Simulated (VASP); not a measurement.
Wanted: the native input for a VASP 6.6.1 run.

```yaml
Task: single point
Functional: PBE
Potentials_or_basis: VASP PAW PBE potentials, release 64 (Mg, Zr_sv, N)
Cutoff: 600 eV
k_mesh: 4 × 4 × 4
Occupations: gaussian, width 0.2 eV
Spin: no spin polarisation
Dipole_correction: no
Further_INCAR_settings: ALGO = Normal; EDIFF = 1e-06; NBANDS = 20
```

The structure of Mg3ZrN lies in POSCAR:

```
Mg3ZrN
1.0
    4.4378549525      0.0000000000      0.0000000000
    0.0000000000      4.4378549525      0.0000000000
    0.0000000000      0.0000000000      4.4658430412
Mg Zr N
3 1 1
Direct
    0.5000000000      0.5000000000      0.0055507993
    0.5000000000      0.0000000000      0.5115297833
    0.0000000000      0.5000000000      0.5115297833
    0.0000000000      0.0000000000      0.0119901703
    0.5000000000      0.5000000000      0.5023995137
```

The cell was generated, and may not be a known phase.

One way to write it, as run:

INCAR

```
PREC = Accurate
ENCUT = 600
EDIFF = 1E-6
ISMEAR = 0
SIGMA = 0.2
LREAL = F
LASPH = T
NELM = 120
ALGO = Normal
ISIF = 2
LWAVE = F
LCHARG = F
GGA = PE
NBANDS = 20
GGA_COMPAT = F
```

KPOINTS

```
regular mesh
0
Gamma
  4 4 4
```

Potentials or basis: VASP PAW PBE potentials, release 64 (Mg, Zr_sv, N).

The run is started by

```bash
$ cat potpaw_PBE.64/Mg/POTCAR potpaw_PBE.64/Zr_sv/POTCAR potpaw_PBE.64/N/POTCAR > POTCAR
$ mpirun -np 1 vasp_std > vasp.out
```

It gave:

| Quantity | Value |
| --- | --- |
| Pressure | -0.2 GPa |
| Band gap on the k mesh | zero (an odd number of electrons rules out a gap without spin polarisation) |

It took 46 s on 1 thread of Intel Xeon 8481C (shared host), peak memory 0.23 GiB.
